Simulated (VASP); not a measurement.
# P (Cmce) in VASP: a series of runs, part 2 of 2

VASP 6.6.1. Earlier steps stand in the parts before.

### 4 Single point, PBE

File INCAR:

```
SYSTEM = P
PREC = Accurate ; ENCUT = 500
EDIFF = 1E-6 ; ISMEAR = -1
SIGMA = 0.02 ; LREAL = .FALSE.
LASPH = .TRUE. ; NELM = 120
ALGO = Normal ; ISIF = 2
LWAVE = .FALSE. ; LCHARG = .FALSE.
GGA = PE ; NBANDS = 18
GGA_COMPAT = .FALSE.
```

File KPOINTS:

```
regular mesh
0
G
  5 5 4
  0 0 0
```

File POSCAR:

```
P
1.0
    1.6477431241     -5.4650377251      0.0000000000
    1.6477431241      5.4650377251      0.0000000000
    0.0000000000      0.0000000000      4.5436355900
P
4
Direct
    0.9041431300      0.0958568700      0.5888151700
    0.0958568700      0.9041431300      0.4111848300
    0.5958568700      0.4041431300      0.0888151700
    0.4041431300      0.5958568700      0.9111848300
```

Potentials or basis: VASP PAW PBE potentials, release 64 (P).

Command:

```bash
cat potpaw_PBE.64/P/POTCAR > POTCAR
mpirun -np 1 vasp_std > vasp.out
```

OUTCAR:

```text
SYSTEM = P
   PREC = Accurate
   ENCUT = 500
   EDIFF = 1E-6
   ISMEAR = -1
   LREAL = .FALSE.
   LASPH = .TRUE.
   NELM = 120
   ISIF = 2
   GGA = PE

 ion  position               nearest neighbor table
   1  0.904  0.096  0.589-   4 2.20   4 2.20   2 2.25
   2  0.096  0.904  0.411-   3 2.20   3 2.20   1 2.25
   3  0.596  0.404  0.089-   2 2.20   2 2.20   4 2.25
   4  0.404  0.596  0.911-   1 2.20   1 2.20   3 2.25

  LATTYP: Found a base centered orthorhombic cell.
 ALAT       =     3.2954862482
 B/A-ratio  =     3.3166806435
 C/A-ratio  =     1.3787451222

  Lattice vectors:

 A1 = (   1.6477431241,  -5.4650377251,   0.0000000000)
 A2 = (   1.6477431241,   5.4650377251,   0.0000000000)
 A3 = (   0.0000000000,   0.0000000000,   4.5436355900)

Analysis of symmetry for initial positions (statically):
=====================================================================
 Subroutine PRICEL returns:
 Original cell was already a primitive cell.

 Routine SETGRP: Setting up the symmetry group for a
 base centered orthorhombic supercell.

 Subroutine GETGRP returns: Found  8 space group operations
 (whereof  4 operations were pure point group operations)
 out of a pool of  8 trial point group operations.

The static configuration has the point symmetry C_2h.
 The point group associated with its full space group is D_2h.

Analysis of symmetry for dynamics (positions and initial velocities):
=====================================================================
 Subroutine PRICEL returns:
 Original cell was already a primitive cell.

 Routine SETGRP: Setting up the symmetry group for a
 base centered orthorhombic supercell.

 Subroutine GETGRP returns: Found  8 space group operations
 (whereof  4 operations were pure point group operations)
 out of a pool of  8 trial point group operations.

The dynamic configuration has the point symmetry C_2h.
 The point group associated with its full space group is D_2h.

 Subroutine INISYM returns: Found  8 space group operations
 (whereof  4 operations are pure point group operations),
 and found     1 'primitive' translations

----------------------------------------------------------------------------------------

                                     Primitive cell

  volume of cell :      81.8307

  direct lattice vectors                    reciprocal lattice vectors
     1.647743124 -5.465037725  0.000000000     0.303445357 -0.091490677  0.000000000
     1.647743124  5.465037725  0.000000000     0.303445357  0.091490677  0.000000000
     0.000000000  0.000000000  4.543635590     0.000000000  0.000000000  0.220088073

  length of vectors
     5.708037731  5.708037731  4.543635590     0.316937894  0.316937894  0.220088073

  position of ions in fractional coordinates (direct lattice)
     0.904143130  0.095856870  0.588815170
     0.095856870  0.904143130  0.411184830
     0.595856870  0.404143130  0.088815170
     0.404143130  0.595856870  0.911184830

  ion indices of the primitive-cell ions
   primitive index   ion index
                 1           1
                 2           2
                 3           3
                 4           4

[... 21 lines left out ...]
 Subroutine IBZKPT returns following result:
 ===========================================

 Found     27 irreducible k-points:

 Following reciprocal coordinates:
            Coordinates               Weight
  0.000000  0.000000  0.000000      1.000000
  0.200000  0.000000  0.000000      4.000000
  0.400000  0.000000  0.000000      4.000000
  0.200000  0.200000  0.000000      2.000000
  0.400000  0.200000  0.000000      4.000000
 -0.400000  0.200000  0.000000      4.000000
[... 16 lines left out ...]
  0.400000  0.200000  0.500000      4.000000
 -0.400000  0.200000  0.500000      4.000000
 [... further k-points ...]
   k-points           NKPTS =     27   k-points in BZ     NKDIM =     27   number of bands    NBANDS=     18
   number of dos      NEDOS =    301   number of ions     NIONS =      4
   total plane-waves  NPLWV =  63504
   dimension x,y,z NGX =    42 NGY =   42 NGZ =   36
   dimension x,y,z NGXF=    84 NGYF=   84 NGZF=   72
   ions per type =               4
   NGX,Y,Z   is equivalent  to a cutoff of  12.23, 12.23, 13.17 a.u.
   NGXF,Y,Z  is equivalent  to a cutoff of  24.46, 24.46, 26.34 a.u.
 SYSTEM =  P
   PREC   = accura    normal or accurate (medium, high low for compatibility)
   ISTART =      0    job   : 0-new  1-cont  2-samecut
   ICHARG =      2    charge: 1-file 2-atom 10-const
   ISPIN  =      1    spin polarized calculation?
   LNONCOLLINEAR =      F non collinear calculations
   LSORBIT =      F    spin-orbit coupling
   LASPH  =      T    aspherical Exc in radial PAW
   ENCUT  =  500.0 eV  36.75 Ry    6.06 a.u.  10.41 10.41  8.28*2*pi/ulx,y,z
   NELM   =    120;   NELMIN=  2; NELMDL= -5     # of ELM steps
   EDIFF  = 0.1E-05   stopping-criterion for ELM
   LREAL  =      F    real-space projection
   EDIFFG = 0.1E-04   stopping-criterion for IOM
   NSW    =      0    number of steps for IOM
   IBRION =     -1    ionic relax: 0-MD 1-quasi-New 2-CG
   NFREE  =      0    steps in history (QN), initial steepest desc. (CG)
   ISIF   =      2    stress and relaxation
   ISYM   =      2    0-nonsym 1-usesym 2-fastsym
   POTIM  = 0.5000    time-step for ionic-motion
   TEBEG  =    0.0;   TEEND  =   0.0 temperature during run
   PSTRESS=    0.0 pullay stress
   NELECT =      20.0000    total number of electrons
   NUPDOWN=      -1.0000    fix difference up-down
   EMIN   =  10.00;   EMAX   =-10.00  energy-range for DOS
   EFERMI =   0.00;   METHOD = LEGACY
   ISMEAR =    -1;   SIGMA  =   0.02  broadening in eV -4-tet -1-fermi 0-gaus
   EFERMI_NEDOS =   21; number of points for ismear=-14 and -15
   IALGO  =     38    algorithm
   IMIX   =      4    mixing-type and parameters
     AMIX     =   0.40;   BMIX     =  1.00
     AMIX_MAG =   1.60;   BMIX_MAG =  1.00
  volume/ion in A,a.u.               =      20.46       138.06
  Fermi-wavevector in a.u.,A,eV,Ry     =   1.023559  1.934246 14.254450  1.047673
  Thomas-Fermi vector in A             =   2.157299
   LORBIT       =      0    0 simple, 1 ext, 2 COOP (PROOUT), +10 PAW based schemes
   GGA     = PE    functional components
   LHFCALC =     F    Hartree Fock is set to
   AEXX    =    0.0000 exact exchange contribution
   IVDW    =     0    specifies the selected vdW correction
   LEPSILON=     F    determine dielectric tensor
   LRPA    =     F    only Hartree local field effects (RPA)
 non-spin polarized calculation
  energy-cutoff  :      500.00
  volume of cell :       81.83
 maximum number of plane-waves:      2101
 NGX is ok and might be reduce to    42

 number of electron      20.0000004 magnetization

 Free energy of the ion-electron system (eV)
  ---------------------------------------------------
  ext. energy  EPLUGINS =         0.00000000
  ---------------------------------------------------
  free energy    TOTEN  =       -21.45673078 eV

  energy without entropy =      -21.45673054  energy(sigma->0) =      -21.45673066

 E-fermi :   5.9859     XC(G=0):  -9.4235

 val. band max:        5.7599260935   @ k =  -0.4000   0.4000   0.0000
 cond. band min:       6.2119143775   @ k =  -0.4000   0.4000   0.0000
 fundamental gap:      0.4519882840
 Fermi energy:         5.9859181848

 k-point     1 :       0.0000    0.0000    0.0000
  band No.  band energies     occupation
      1      -9.9399      2.00000
      2      -7.1952      2.00000
      3      -3.9213      2.00000
      4      -0.8986      2.00000
      5       0.9167      2.00000
      6       0.9794      2.00000
[... 481 lines left out ...]
      5       0.2049      2.00000
      6       0.2049      2.00000
[... 10 lines left out ...]
     17      11.7772      0.00000
     18      11.7772      0.00000

 [... further k-points ...]

------------------------ aborting loop because EDIFF is reached ----------------------------------------

  FORCE on cell =-STRESS in cart. coord.  units (eV):
  Direction    XX          YY          ZZ          XY          YZ          ZX
  --------------------------------------------------------------------------------------
  -------------------------------------------------------------------------------------
  Total        1.1718965      0.7192174      0.8374527      0.0000000     -0.0000000      0.0000000
  in kB       22.9447685     14.0816838     16.3966341      0.0000000     -0.0000000      0.0000000
  external PRESSURE =      17.8076955 kB  Pullay stress =       0.0000000 kB

 VOLUME and BASIS-vectors are now :
 -----------------------------------------------------------------------------
  energy-cutoff  :      500.00
  volume of cell :       81.83
      direct lattice vectors                 reciprocal lattice vectors
     1.647743124 -5.465037725  0.000000000     0.303445357 -0.091490677  0.000000000
     1.647743124  5.465037725  0.000000000     0.303445357  0.091490677  0.000000000
     0.000000000  0.000000000  4.543635590     0.000000000  0.000000000  0.220088073

 POSITION                                       TOTAL-FORCE (eV/Angst)
 -----------------------------------------------------------------------------------
      1.64774     -4.41731      2.67536         0.000000      0.102966     -0.265169
      1.64774      4.41731      1.86827         0.000000     -0.102966      0.265169
      1.64774     -1.04772      0.40354         0.000000     -0.102966     -0.265169
      1.64774      1.04772      4.14009         0.000000      0.102966      0.265169
 -----------------------------------------------------------------------------------
    total drift:                               -0.000000     -0.000000     -0.000000

  FREE ENERGIE OF THE ION-ELECTRON SYSTEM (eV)
  ---------------------------------------------------
  free  energy   TOTEN  =       -21.4567307807 eV

  energy  without entropy=      -21.4567305371  energy(sigma->0) =      -21.45673066
```

OSZICAR:

```text
N       E                     dE             d eps       ncg     rms          rms(c)
DAV:   1     0.598491361174E+02    0.59849E+02   -0.81060E+03   972   0.906E+02
DAV:   2    -0.179819814052E+02   -0.77831E+02   -0.74830E+02  1308   0.153E+02
DAV:   3    -0.215899297081E+02   -0.36079E+01   -0.35861E+01  1314   0.336E+01
DAV:   4    -0.216293882250E+02   -0.39459E-01   -0.39436E-01  1274   0.415E+00
DAV:   5    -0.216301954021E+02   -0.80718E-03   -0.80712E-03  1242   0.558E-01    0.104E+01
DAV:   6    -0.215068086643E+02    0.12339E+00   -0.65483E-02  1156   0.131E+00    0.619E+00
DAV:   7    -0.214564092570E+02    0.50399E-01   -0.11789E-01  1154   0.180E+00    0.296E-01
DAV:   8    -0.214565773839E+02   -0.16813E-03   -0.11790E-02  1106   0.609E-01    0.141E-01
DAV:   9    -0.214566764182E+02   -0.99034E-04   -0.45525E-04  1252   0.126E-01    0.782E-02
DAV:  10    -0.214567171637E+02   -0.40746E-04   -0.59608E-05  1158   0.414E-02    0.330E-02
DAV:  11    -0.214567302559E+02   -0.13092E-04   -0.17173E-05  1170   0.273E-02    0.999E-03
DAV:  12    -0.214567307807E+02   -0.52483E-06   -0.48905E-07   706   0.420E-03
   1 F= -.21456731E+02 E0= -.21456731E+02  d E =-.243599E-06
```

Wall time 37 s (1 thread of AMD EPYC 7R13 (Zen 3), shared host); peak memory 0.19 GiB.

What came out:

| Property | Result |
| --- | --- |
| Free energy | -21.4567 eV |
| Pressure | 1.8 GPa |
| Largest force | 0.284 eV/Å |
| Band gap on the k mesh | 0.45 eV |

Forces on the atoms (eV/Å):
```
P    0.000  0.103 -0.265
P    0.000 -0.103  0.265
P    0.000 -0.103 -0.265
P    0.000  0.103  0.265
```

Levels at points of the mesh, in eV from the valence-band top:
| k point | band 7 | band 8 | band 9 | band 10 | band 11 | band 12 | band 13 | band 14 |
| --- | --- | --- | --- | --- | --- | --- | --- | --- |
| (0.00, 0.00, 0.00) | -3.95 | -2.67 | -2.46 | -1.10 | 0.69 | 1.13 | 2.01 | 2.93 |
| (0.00, 0.00, 0.50) | -3.16 | -3.16 | -1.55 | -1.55 | 1.55 | 1.55 | 3.01 | 3.01 |

A k mesh can miss the band edges.

### 5 The runs side by side

| level | cell | k mesh | cutoff (eV) | smearing | gap on the mesh (eV) | pressure (GPa) | largest force (eV/Å) |
| --- | --- | --- | --- | --- | --- | --- | --- |
| revPBE | a = 5.708, b = 5.708, c = 4.544 Å, angles 90.0, 90.0, 146.4°, 4 atoms | 8 × 8 × 6 | 520 | fermi-dirac 0.05 eV | 0.16 | 2.8 | 0.29 |
| PBEsol+D3(BJ) | a = 5.746, b = 5.746, c = 4.574 Å, angles 90.0, 90.0, 146.4°, 4 atoms | 8 × 8 × 6 | 520 | fermi-dirac 0.05 eV | 0.05 | -4.2 | 0.14 |
| PBE | a = 5.708, b = 5.708, c = 4.544 Å, angles 90.0, 90.0, 146.4°, 4 atoms | 5 × 5 × 4 | 500 | fermi-dirac 0.02 eV | 0.45 | 1.8 | 0.28 |

Alike in all rows: task single point; potentials or basis VASP PAW PBE potentials, release 64 (P); no spin polarisation.

Caveats: the PAW data sets were made with another functional, which shifts forces and pressure a little (at least some runs); the cell stands under tension (at least some runs).

Absolute energies hang on the potentials; compare differences alone.
